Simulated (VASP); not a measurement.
# Sb3As4 (an interface model) in VASP: single point with PBE+D3(BJ)

Aim: the single point of Sb3As4 (an interface model) with PBE+D3(BJ).

All numbers are computed with VASP 6.6.1; they aren't measurements. Logs are shortened: lines on timing, memory, paths and dates and some standing lists are left out, and cuts for length are marked.

**1. The cell of the first run**

The cell holds layers of an interface, 14 atoms: a = 7.094 Å, b = 7.094 Å, c = 21.250 Å, α = 90.00°, β = 90.00°, γ = 120.00°.

**2. Single point, PBE+D3(BJ)**

INCAR

```
PREC = Accurate
ENCUT = 400
EDIFF = 1E-6
ISMEAR = 0
SIGMA = 0.04
LREAL = F
LASPH = T
NELM = 120
ALGO = Normal
ISIF = 2
LWAVE = F
LCHARG = T
LDIPOL = T
IDIPOL = 3
DIPOL = 0.5 0.5 0.481
GGA = PE
IVDW = 12
LELF = T
LVHAR = T
LVACPOTAV = T
NBANDS = 48
GGA_COMPAT = F
NELMDL = -8
```

KPOINTS

```
Automatic mesh
0
Gamma
  6 6 1
```

POSCAR

```
Sb3As4
1.0
    7.0943203333      0.0000000000      0.0000000000
   -3.5471601666      6.1438616312      0.0000000000
    0.0000000000      0.0000000000     21.2500000000
As Sb
8 6
Direct
    0.1666666667      0.3333333333      0.3516455021
    0.1880960941      0.8390473868      0.3517293769
    0.6767354425      0.3297932952      0.3516017858
    0.6723837642      0.8165534118      0.3516097311
    0.3420306549      0.1741615317      0.4170518332
    0.3425343791      0.6633214885      0.4193029601
    0.8320899171      0.1506454016      0.4171889419
    0.8540397995      0.6640093386      0.4173577341
    0.6666670000      0.6666670000      0.5709950142
    0.3338407088      0.9940804682      0.5714785587
    1.0049056036      0.3372990341      0.5713224716
    0.3360258676      0.3307062464      0.6478901046
    0.9980970306      0.6653278876      0.6490436871
    0.6712783127      1.0020220430      0.6482528867
```

Potentials or basis: VASP PAW PBE potentials, release 64 (As, Sb).

Command:

```bash
$ cat potpaw_PBE.64/As/POTCAR potpaw_PBE.64/Sb/POTCAR > POTCAR
$ mpirun -np 1 vasp_std > vasp.out
```

OUTCAR:

```text
PREC = Accurate
   ENCUT = 400
   EDIFF = 1E-6
   ISMEAR = 0
   LREAL = F
   LASPH = T
   NELM = 120
   ISIF = 2
   GGA = PE
   IVDW = 12
   NELMDL = -8
 IVDW          = 12

 ion  position               nearest neighbor table
   1  0.167  0.333  0.352-   5 2.48   7 2.49   6 2.49
   2  0.188  0.839  0.352-   8 2.48   5 2.48   6 2.49
   3  0.677  0.330  0.352-   5 2.48   7 2.48   8 2.48
   4  0.672  0.817  0.352-   7 2.48   8 2.49   6 2.49
   5  0.342  0.174  0.417-   1 2.48   3 2.48   2 2.48
   6  0.343  0.663  0.419-   2 2.49   4 2.49   1 2.49
   7  0.832  0.151  0.417-   4 2.48   3 2.48   1 2.49
   8  0.854  0.664  0.417-   2 2.48   3 2.48   4 2.49
   9  0.667  0.667  0.571-  12 2.87  14 2.88  13 2.88
  10  0.334  0.994  0.571-  14 2.87  13 2.88  12 2.88
  11  0.005  0.337  0.571-  13 2.87  12 2.88  14 2.88
  12  0.336  0.331  0.648-   9 2.87  11 2.88  10 2.88
  13  0.998  0.665  0.649-  11 2.87  10 2.88   9 2.88
  14  0.671  0.002  0.648-  10 2.87   9 2.88  11 2.88

  LATTYP: Found a hexagonal cell.
 ALAT       =     7.0943203333
 C/A-ratio  =     2.9953538890

  Lattice vectors:

 A1 = (   7.0943203333,   0.0000000000,   0.0000000000)
 A2 = (  -3.5471601666,   6.1438616312,   0.0000000000)
 A3 = (   0.0000000000,   0.0000000000,  21.2500000000)

Analysis of symmetry for initial positions (statically):
=====================================================================
 Subroutine PRICEL returns:
 Original cell was already a primitive cell.

 Routine SETGRP: Setting up the symmetry group for a
 hexagonal supercell.

 Subroutine GETGRP returns: Found  1 space group operations
 (whereof  1 operations were pure point group operations)
 out of a pool of 24 trial point group operations.

The static configuration has the point symmetry C_1 .

Analysis of symmetry for dynamics (positions and initial velocities):
=====================================================================
 Subroutine PRICEL returns:
 Original cell was already a primitive cell.

 Routine SETGRP: Setting up the symmetry group for a
 hexagonal supercell.

 Subroutine GETGRP returns: Found  1 space group operations
 (whereof  1 operations were pure point group operations)
 out of a pool of 24 trial point group operations.

[... 133 lines left out ...]
   EFERMI =   0.00;   METHOD = LEGACY
   ISMEAR =     0;   SIGMA  =   0.04  broadening in eV -4-tet -1-fermi 0-gaus
   EFERMI_NEDOS =   21; number of points for ismear=-14 and -15
   IALGO  =     38    algorithm
   IMIX   =      4    mixing-type and parameters
     AMIX     =   0.40;   BMIX     =  1.00
     AMIX_MAG =   1.60;   BMIX_MAG =  1.00
  volume/ion in A,a.u.               =      66.16       446.46
  Fermi-wavevector in a.u.,A,eV,Ry     =   0.692156  1.307985  6.518272  0.479079
  Thomas-Fermi vector in A             =   1.774009
   LORBIT       =      0    0 simple, 1 ext, 2 COOP (PROOUT), +10 PAW based schemes
   GGA     = PE    functional components
   LHFCALC =     F    Hartree Fock is set to
   AEXX    =    0.0000 exact exchange contribution
   IVDW    =    12    specifies the selected vdW correction
   LEPSILON=     F    determine dielectric tensor
   LRPA    =     F    only Hartree local field effects (RPA)
 non-spin polarized calculation
 Gauss-broadening in eV      SIGMA  =   0.04
  energy-cutoff  :      400.00
  volume of cell :      926.21
 maximum number of plane-waves:     16875
 NGX is ok and might be reduce to    48
   NGX = 23   NGY = 23   NGZ = 69

 number of electron      70.0000000 magnetization

 dipolmoment           0.000000      0.000000     -0.008363 electrons x Angstroem

 Free energy of the ion-electron system (eV)
  ---------------------------------------------------
  ext. energy  EPLUGINS =         0.00000000
  ---------------------------------------------------
  free energy    TOTEN  =       -61.42132412 eV

  energy without entropy =      -61.42132412  energy(sigma->0) =      -61.42132412

 E-fermi :  -0.4430     XC(G=0):  -4.5078

 val. band max:       -0.6359255459   @ k =   0.1667   0.0000   0.0000
 cond. band min:       0.2977709575   @ k =   0.3333   0.0000   0.0000
 fundamental gap:      0.9336965034
 Fermi energy:        -0.4430268086

 k-point     1 :       0.0000    0.0000    0.0000
  band No.  band energies     occupation
      1     -14.9907      2.00000
      2     -12.4275      2.00000
      3     -12.4214      2.00000
      4     -12.4208      2.00000
      5     -12.1767      2.00000
      6     -10.4726      2.00000
[... 989 lines left out ...]
     46       2.3398      0.00000
     47       2.3677      0.00000
 [bands above 47 left out]

------------------------ aborting loop because EDIFF is reached ----------------------------------------

 Edisp (eV)   -4.06591

 E8    (eV) :    -1.8592

  FORCE on cell =-STRESS in cart. coord.  units (eV):
  Direction    XX          YY          ZZ          XY          YZ          ZX
  --------------------------------------------------------------------------------------
  -------------------------------------------------------------------------------------
  Total       1.68186     1.69943     0.76600    -0.00077     0.00804    -0.03301
  in kB       2.90930     2.93970     1.32504    -0.00132     0.01392    -0.05711
  external pressure =        2.39 kB  Pullay stress =        0.00 kB

 VOLUME and BASIS-vectors are now :
 -----------------------------------------------------------------------------
  energy-cutoff  :      400.00
  volume of cell :      926.21
      direct lattice vectors                 reciprocal lattice vectors
     7.094320333  0.000000000  0.000000000     0.140957830  0.081382041  0.000000000
    -3.547160167  6.143861631  0.000000000     0.000000000  0.162764082  0.000000000
     0.000000000  0.000000000 21.250000000     0.000000000  0.000000000  0.047058824

 POSITION                                       TOTAL-FORCE (eV/Angst)
 -----------------------------------------------------------------------------------
      0.00000      2.04795      7.47247         0.001486      0.001245     -0.088531
     -1.64182      5.15499      7.47425         0.003666      0.001034     -0.087649
      3.63115      2.02620      7.47154         0.001142      0.000379     -0.088004
      1.87366      5.01679      7.47171         0.000291     -0.005366     -0.089932
      1.80870      1.07002      8.86235        -0.002198      0.000825      0.094119
      0.07714      4.07536      8.91019        -0.000358     -0.000294      0.090849
      5.36875      0.92554      8.86527         0.000254     -0.000792      0.093105
      3.70348      4.07958      8.86885         0.001705      0.001536      0.091860
      2.36477      4.09591     12.13364        -0.002846      0.001964     -0.087917
     -1.15779      6.10749     12.14392        -0.000575     -0.001017     -0.090069
     -1.16165      2.07232     12.14060        -0.000244      0.000918     -0.089557
      1.21081      2.03181     13.76766         0.000954     -0.003433      0.082772
      4.72080      4.08768     13.79218        -0.004075     -0.000994      0.086556
      4.75509      0.01242     13.77537         0.000799      0.003997      0.082399
 -----------------------------------------------------------------------------------
    total drift:                                0.000005      0.000251     -0.000143

  FREE ENERGIE OF THE ION-ELECTRON SYSTEM (eV)
  ---------------------------------------------------
  free  energy   TOTEN  =       -65.4872377538 eV

  energy  without entropy=      -65.4872377538  energy(sigma->0) =      -65.48723775

 vacuum level on the upper side and lower side of the slab         4.043         4.078
```

OSZICAR:

```text
N       E                     dE             d eps       ncg     rms          rms(c)
DAV:   1     0.402262463242E+03    0.40226E+03   -0.19124E+04  1920   0.864E+02
DAV:   2    -0.760357689769E+01   -0.40987E+03   -0.39635E+03  2640   0.172E+02
DAV:   3    -0.596314683632E+02   -0.52028E+02   -0.51479E+02  2264   0.657E+01
[... 16 lines left out ...]
DAV:  20    -0.614212750765E+02   -0.49818E-04   -0.15642E-06  1888   0.245E-03    0.104E-03
DAV:  21    -0.614213085133E+02   -0.33437E-04   -0.73417E-07  1688   0.171E-03    0.493E-04
DAV:  22    -0.614213211831E+02   -0.12670E-04   -0.42448E-07  1656   0.115E-03    0.281E-04
DAV:  23    -0.614213237575E+02   -0.25744E-05   -0.97482E-08  1504   0.729E-04    0.136E-04
DAV:  24    -0.614213241185E+02   -0.36103E-06   -0.34739E-08  1416   0.416E-04
   1 F= -.65487238E+02 E0= -.65487238E+02  d E =-.283827E-12
```

Wall time 39 min (1 thread of Intel Xeon 8259CL, shared host); peak memory 0.91 GiB.

Results:

* Free energy: -65.4872 eV
* Largest force: 0.094 eV/Å
* Band gap on the k mesh: 0.93 eV (least direct gap 0.99 eV)
* Dispersion energy per atom: -0.290 eV

Forces in eV/Å, atoms in the order of the input:
```
As   0.001  0.001 -0.089
As   0.004  0.001 -0.088
As   0.001  0.000 -0.088
As   0.000 -0.005 -0.090
As  -0.002  0.001  0.094
As   0.000  0.000  0.091
As   0.000 -0.001  0.093
As   0.002  0.002  0.092
Sb  -0.003  0.002 -0.088
Sb  -0.001 -0.001 -0.090
Sb   0.000  0.001 -0.090
Sb   0.001 -0.003  0.083
Sb  -0.004 -0.001  0.087
Sb   0.001  0.004  0.082
```

Levels at points of the mesh, in eV from the valence-band top:
```
           k point  band 31  band 32  band 33  band 34  band 35  band 36  band 37  band 38  band 39  band 40
(0.00, 0.00, 0.00)    -0.53    -0.52    -0.17    -0.17    -0.13     0.99     1.08     1.32     1.33     1.38
(0.50, 0.00, 0.00)    -1.46    -1.38    -1.31    -0.40    -0.35     1.12     1.14     1.36     1.75     1.77
(0.00, 0.50, 0.00)    -1.47    -1.36    -1.32    -0.41    -0.34     1.12     1.15     1.36     1.74     1.77
(0.50, 0.50, 0.00)    -1.46    -1.37    -1.31    -0.41    -0.34     1.12     1.14     1.36     1.75     1.76
```

Caveat: spin-orbit coupling is left out, which moves the levels of the heavy elements.
